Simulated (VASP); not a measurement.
# TiSi (Pmm2) in VASP: single point with PBEsol

Aim: the single point of TiSi with PBEsol.

Program: VASP 6.6.1. These are calculated values, not measurements. Logs are shortened: lines on timing, memory, paths and dates and some standing lists are left out, and cuts for length are marked.

### 1 The cell of the first run

Symmetry: Pmm2, No. 25, orthorhombic system. Conventional cell: a = 3.654 Å, b = 6.556 Å, c = 5.022 Å, α = 90.00°, β = 90.00°, γ = 90.00°. Within 3.3 Å of Ti (site symmetry mm2) lie 6 Si at 2.43 to 2.66 Å and 6 Ti at 3.11 to 3.28 Å. Within 3.3 Å of Ti (site symmetry mm2) lie 6 Si at 2.47 to 2.84 Å and 6 Ti at 3.11 to 3.28 Å. Ti (site symmetry mm2) has 8 Si at 2.53 to 3.22 Å and 6 Ti at 3.11 to 3.28 Å within 3.3 Å. Ti (site symmetry mm2) has 6 Si at 2.33 to 2.57 Å and 6 Ti at 3.11 to 3.28 Å within 3.3 Å. Si (site symmetry m) has 8 Ti at 2.33 to 3.46 Å and 5 Si at 2.78 to 3.32 Å within 3.5 Å. Within 3.7 Å of Si (site symmetry m) lie 8 Ti at 2.43 to 3.59 Å and 8 Si at 2.94 to 3.65 Å.

### 2 Single point, PBEsol

Input file INCAR:

```
SYSTEM = TiSi
ALGO = Normal ; EDIFF = 1E-6
ENCUT = 500 ; GGA = PS
GGA_COMPAT = .FALSE. ; ISIF = 2
ISMEAR = -1 ; LASPH = .TRUE.
LCHARG = .FALSE. ; LREAL = .FALSE.
LWAVE = .FALSE. ; NBANDS = 42
NELM = 120 ; PREC = Accurate
SIGMA = 0.02
```

Input file KPOINTS:

```
k-points
0
G
  9 5 6
  0 0 0
```

Input file POSCAR:

```
TiSi
1.0
    3.6538241120      0.0000000000      0.0000000000
    0.0000000000      6.5562814083      0.0000000000
    0.0000000000      0.0000000000      5.0222408261
Ti Si
4 4
Direct
    0.0000000000      0.0000000000      0.0000000000
    0.5000000000      0.0000000000      0.5000000000
    0.5000000000      0.5000000000      0.5000000000
    0.0000000000      0.5000000000      0.0000000000
    0.5000000000      0.7120000000      0.0780000000
    0.5000000000      0.2880000000      0.0780000000
    0.0000000000      0.2340000000      0.6250000000
    0.0000000000      0.7660000000      0.6250000000
```

Potentials or basis: VASP PAW PBE potentials, release 64 (Ti_sv, Si).

On the command line:

```
$ cat potpaw_PBE.64/Ti_sv/POTCAR potpaw_PBE.64/Si/POTCAR > POTCAR
$ mpirun -np 1 vasp_std > vasp.out
```

OUTCAR:

```text
SYSTEM = TiSi
   EDIFF = 1E-6
   ENCUT = 500
   GGA = PS
   ISIF = 2
   ISMEAR = -1
   LASPH = .TRUE.
   LREAL = .FALSE.
   NELM = 120
   PREC = Accurate

 ion  position               nearest neighbor table
   1  0.000  0.000  0.000-   7 2.43   8 2.43   5 2.66   6 2.66   5 2.66   6 2.66
   2  0.500  0.000  0.500-   7 2.47   8 2.47   7 2.47   8 2.47   5 2.84   6 2.84
   3  0.500  0.500  0.500-   5 2.53   6 2.53   7 2.60   8 2.60   7 2.60   8 2.60
   4  0.000  0.500  0.000-   5 2.33   6 2.33   5 2.33   6 2.33   7 2.57   8 2.57
   5  0.500  0.712  0.078-   4 2.33   4 2.33   3 2.53   1 2.66   1 2.66   6 2.78   2 2.84   8 2.94
                             8 2.94
   6  0.500  0.288  0.078-   4 2.33   4 2.33   3 2.53   1 2.66   1 2.66   5 2.78   2 2.84   7 2.94
                             7 2.94
   7  0.000  0.234  0.625-   1 2.43   2 2.47   2 2.47   4 2.57   3 2.60   3 2.60   6 2.94   6 2.94
                             8 3.07
   8  0.000  0.766  0.625-   1 2.43   2 2.47   2 2.47   4 2.57   3 2.60   3 2.60   5 2.94   5 2.94
                             7 3.07

  LATTYP: Found a simple orthorhombic cell.
 ALAT       =     3.6538241120
 B/A-ratio  =     1.3745163073
 C/A-ratio  =     1.7943615257

  Lattice vectors:

 A1 = (  -3.6538241120,   0.0000000000,   0.0000000000)
 A2 = (   0.0000000000,   0.0000000000,   5.0222408261)
 A3 = (   0.0000000000,   6.5562814083,   0.0000000000)

Analysis of symmetry for initial positions (statically):
=====================================================================
 Subroutine PRICEL returns:
 Original cell was already a primitive cell.

 Routine SETGRP: Setting up the symmetry group for a
 simple orthorhombic supercell.

 Subroutine GETGRP returns: Found  4 space group operations
 (whereof  4 operations were pure point group operations)
 out of a pool of  8 trial point group operations.

The static configuration has the point symmetry C_2v.

Analysis of symmetry for dynamics (positions and initial velocities):
=====================================================================
 Subroutine PRICEL returns:
 Original cell was already a primitive cell.

 Routine SETGRP: Setting up the symmetry group for a
 simple orthorhombic supercell.

 Subroutine GETGRP returns: Found  4 space group operations
 (whereof  4 operations were pure point group operations)
 out of a pool of  8 trial point group operations.

The dynamic configuration has the point symmetry C_2v.

 Subroutine INISYM returns: Found  4 space group operations
 (whereof  4 operations are pure point group operations),
 and found     1 'primitive' translations

[... 112 lines left out ...]
   ISIF   =      2    stress and relaxation
   ISYM   =      2    0-nonsym 1-usesym 2-fastsym
   POTIM  = 0.5000    time-step for ionic-motion
   TEBEG  =    0.0;   TEEND  =   0.0 temperature during run
   PSTRESS=    0.0 pullay stress
   NELECT =      64.0000    total number of electrons
   NUPDOWN=      -1.0000    fix difference up-down
   EMIN   =  10.00;   EMAX   =-10.00  energy-range for DOS
   EFERMI =   0.00;   METHOD = LEGACY
   ISMEAR =    -1;   SIGMA  =   0.02  broadening in eV -4-tet -1-fermi 0-gaus
   EFERMI_NEDOS =   21; number of points for ismear=-14 and -15
   IALGO  =     38    algorithm
   IMIX   =      4    mixing-type and parameters
     AMIX     =   0.40;   BMIX     =  1.00
     AMIX_MAG =   1.60;   BMIX_MAG =  1.00
  volume/ion in A,a.u.               =      15.04       101.49
  Fermi-wavevector in a.u.,A,eV,Ry     =   1.326480  2.506683 23.940105  1.759548
  Thomas-Fermi vector in A             =   2.455863
   LORBIT       =      0    0 simple, 1 ext, 2 COOP (PROOUT), +10 PAW based schemes
   GGA     = PS    functional components
   LHFCALC =     F    Hartree Fock is set to
   AEXX    =    0.0000 exact exchange contribution
   IVDW    =     0    specifies the selected vdW correction
   LEPSILON=     F    determine dielectric tensor
   LRPA    =     F    only Hartree local field effects (RPA)
 non-spin polarized calculation
  energy-cutoff  :      500.00
  volume of cell :      120.31
 maximum number of plane-waves:      3080
 NGX is ok and might be reduce to    28
   NGX = 13   NGY = 23   NGZ = 19

 number of electron      64.0000008 magnetization

 Free energy of the ion-electron system (eV)
  ---------------------------------------------------
  ext. energy  EPLUGINS =         0.00000000
  ---------------------------------------------------
  free energy    TOTEN  =       -58.15617225 eV

  energy without entropy =      -58.14825253  energy(sigma->0) =      -58.15221239

 E-fermi :   9.1485     XC(G=0): -11.6395

 val. band max:        9.1366807997   @ k =   0.0000   0.0000   0.5000
 cond. band min:       9.1536561727   @ k =   0.1111   0.4000   0.0000
 fundamental gap:      0.0169753730
 Fermi energy:         9.1485141282

 k-point     1 :       0.0000    0.0000    0.0000
  band No.  band energies     occupation
      1     -47.1801      2.00000
      2     -47.0843      2.00000
      3     -47.0272      2.00000
      4     -46.6683      2.00000
      5     -23.6637      2.00000
      6     -23.6359      2.00000
[... 1069 lines left out ...]
     41      12.0063      0.00000
     42      12.1621      0.00000

 [... further k-points ...]

------------------------ aborting loop because EDIFF is reached ----------------------------------------

  FORCE on cell =-STRESS in cart. coord.  units (eV):
  Direction    XX          YY          ZZ          XY          YZ          ZX
  --------------------------------------------------------------------------------------
  -------------------------------------------------------------------------------------
  Total        6.5907934     14.0063129     -1.8872917      0.0000000      0.0000000      0.0000000
  in kB       87.7698840    186.5226814    -25.1331455      0.0000000      0.0000000      0.0000000
  external PRESSURE =      83.0531400 kB  Pullay stress =       0.0000000 kB

 VOLUME and BASIS-vectors are now :
 -----------------------------------------------------------------------------
  energy-cutoff  :      500.00
  volume of cell :      120.31
      direct lattice vectors                 reciprocal lattice vectors
     3.653824112  0.000000000  0.000000000     0.273685862  0.000000000  0.000000000
     0.000000000  6.556281408  0.000000000     0.000000000  0.152525485  0.000000000
     0.000000000  0.000000000  5.022240826     0.000000000  0.000000000  0.199114307

 POSITION                                       TOTAL-FORCE (eV/Angst)
 -----------------------------------------------------------------------------------
      0.00000      0.00000      0.00000        -0.000000      0.000000      2.249428
      1.82691      0.00000      2.51112        -0.000000      0.000000     -0.607193
      1.82691      3.27814      2.51112        -0.000000      0.000000      1.669333
      0.00000      3.27814      0.00000        -0.000000      0.000000     -0.440807
      1.82691      4.66807      0.39173         0.000000      3.178267     -0.349095
      1.82691      1.88821      0.39173        -0.000000     -3.178267     -0.349095
      0.00000      1.53417      3.13890         0.000000      1.280284     -1.086286
      0.00000      5.02211      3.13890         0.000000     -1.280284     -1.086286
 -----------------------------------------------------------------------------------
    total drift:                                0.000000      0.000000      0.000424

  FREE ENERGIE OF THE ION-ELECTRON SYSTEM (eV)
  ---------------------------------------------------
  free  energy   TOTEN  =       -58.1561722494 eV

  energy  without entropy=      -58.1482525309  energy(sigma->0) =      -58.15221239
```

Run time: 10 min. Hardware: 1 thread of Oxide Virtual Turin-like, shared host; peak memory 0.31 GiB.

Results:

| Item | Value |
| --- | --- |
| Free energy | -58.1562 eV |
| Pressure | 8.3 GPa |
| Largest force | 3.197 eV/Å |
| Band gap on the k mesh | zero (bands 32 and 33 overlap by 0.48 eV) |

Forces on the atoms (eV/Å):
```
Ti   0.000  0.000  2.249
Ti   0.000  0.000 -0.607
Ti   0.000  0.000  1.669
Ti   0.000  0.000 -0.441
Si   0.000  3.178 -0.349
Si   0.000 -3.178 -0.349
Si   0.000  1.280 -1.086
Si   0.000 -1.280 -1.086
```

Levels at points of the mesh, in eV from the Fermi level:
```csv
k point,band 30,band 31,band 32,band 33,band 34,band 35
"(0.00, 0.00, 0.00)",-0.49,-0.15,0.11,0.58,0.96,1.12
"(0.00, 0.00, 0.50)",-0.40,-0.01,0.08,0.34,0.45,0.54
```

Caveat: the stress differs along the axes, from -3 to 19 GPa; the PAW data sets were made with another functional, which shifts forces and pressure a little.
